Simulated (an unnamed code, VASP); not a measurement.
One calculation of CsH, two programs

Contents of POSCAR:

```
CsH
1.0
    0.1740587018      3.5381643032      3.5381643032
    3.5381643032      0.1740587018      3.5381643032
    3.5381643032      3.5381643032      0.1740587018
Cs H
1 1
Direct
    0.0049972548      0.0049972548      0.0049972548
    0.2450027452      0.2450027452      0.2450027452
```

INCAR.step1

```
SYSTEM = CsH
  PREC = Accurate
  ENCUT = 550
  ISMEAR = 0
  SIGMA = 0.01
  LREAL = .FALSE.
  LASPH = .TRUE.
  NELM = 120
  NBANDS = 12
  GGA = PE
  ALGO = Normal
  EDIFF = 1E-5
  LWAVE = .TRUE.
  LCHARG = .FALSE.
  GGA_COMPAT = .FALSE.
```

File INCAR.step2:

```
SYSTEM = CsH
  PREC = Accurate
  ENCUT = 550
  EDIFF = 1E-6
  ISMEAR = 0
  SIGMA = 0.01
  LREAL = .FALSE.
  LASPH = .TRUE.
  NELM = 120
  ALGO = Normal
  ISIF = 2
  LWAVE = .FALSE.
  LCHARG = .TRUE.
  METAGGA = R2SCAN
  LMIXTAU = .TRUE.
  LELF = .TRUE.
  LVHAR = .TRUE.
  NBANDS = 12
  ISTART = 1
  GGA_COMPAT = .FALSE.
```

The input KPOINTS:

```
Automatic mesh
0
G
  6 6 6
  0 0 0
```

Input for the unnamed code:

```yaml
crystal:
  lattice:
    - [0.1740587018, 3.5381643032, 3.5381643032]
    - [3.5381643032, 0.1740587018, 3.5381643032]
    - [3.5381643032, 3.5381643032, 0.1740587018]
  atoms:
    - { symbol: Cs, position: [0.0049972548, 0.0049972548, 0.0049972548] }
    - { symbol: H, position: [0.2450027452, 0.2450027452, 0.2450027452] }
kpoints:
  mp_grid: { grid: [6, 6, 6] }
  band_path:
    path:
      - [0.0, 0.0, 0.0]
      - [-0.5, -0.5, 0.0]
      - [-0.375, -0.375, 0.25]
      - [-0.375, 0.0, 0.375]
      - [0.0, 0.0, 0.5]
      - [-0.5, -0.25, 0.25]
    npoints: 1
hamiltonian:
  xc: r2scan
scf:
  occupations: { method: fixed }
  n_extra_bands: 4
output:
  forces: true
  stress: true
  eigenvalues: true
```

Change from the starting cell: epitaxial 111 strain -3.8%.

Alike in both runs: task single point; functional r2SCAN; k mesh 6 × 6 × 6; no spin polarisation.

|  | VASP | unnamed code |
| --- | --- | --- |
| version | VASP 6.6.1 | unnamed code |
| potentials or method | VASP PAW PBE potentials, release 64 (Cs_sv, H) | plane waves, PAW |
| plane-wave cutoff (eV) | 550 | 500 |
| occupations | gaussian, width 0.01 eV | fixed |
| valence electrons in the cell | 10 | 10 |

The unnamed code gave:

```
gap on the k mesh at the Fermi level (eV)                     : 3.13
pressure (GPa)                                                : 0.2
traceless stress, the component that is largest in VASP (GPa) : -0.12
```

Task: Estimate VASP's values.

Result: gap on the k mesh at the Fermi level (eV): 3.13; pressure (GPa): 0.3; traceless stress, the component that is largest in VASP (GPa): -0.12.

VASP's potentials were made for PBE, not for r2SCAN.

Neither program's run includes spin-orbit coupling.
